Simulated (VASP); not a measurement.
Runs of VASP 6.6.1 on Ti. The structure is that of space group P6_3/mmc (No. 194), or close to it. The cells are those of the table. 

```csv
task,level,cell,k mesh,cutoff (eV),gap on the mesh (eV),pressure (GPa)
single point,PBEsol,"a = 2.899, b = 2.899, c = 4.596 Å, angles 90.0, 90.0, 120.0°, 2 atoms",13 × 13 × 7,500,none,-0.3
electric field gradients,PBEsol,"a = 2.950, b = 2.950, c = 4.680 Å, angles 90.0, 90.0, 120.0°, 2 atoms",13 × 13 × 7,400,none,-6.6
electric field gradients,r2SCAN,"a = 2.950, b = 2.950, c = 4.680 Å, angles 90.0, 90.0, 120.0°, 2 atoms",13 × 13 × 7,440,none,(b)
electric field gradients,PBEsol,"a = 2.950, b = 2.950, c = 4.680 Å, angles 90.0, 90.0, 120.0°, 2 atoms",5 × 5 × 3,400,none,-6.8
single point,PBEsol,"a = 2.950, b = 2.950, c = 4.680 Å, angles 90.0, 90.0, 120.0°, 2 atoms",13 × 13 × 7,500,none,(a)
```

Alike in all rows: potentials or basis VASP PAW PBE potentials, release 64 (Ti_sv); no spin polarisation; smearing fermi-dirac 0.05 eV.

Question: Estimate the missing entries.

Answer: (a) -6.0; (b) -2.2.

Caveats: some runs use coarse meshes; the PAW data sets were made with another functional, which shifts forces and pressure a little; the cell stands under tension (at least some runs).

A gap of «none» marks levels without a gap at the run's occupations.

Timing: 5 timed runs behind this (inputs of 2 atoms) needed 9.5 s to 3.5 min of wall time each (median 53 s), on one MPI rank of Intel Xeon (Emerald Rapids) or Intel Xeon 8481C. Launch command: `mpirun -np 1 vasp_std > vasp.out`. The hosts were shared with other jobs, which can slow a run.
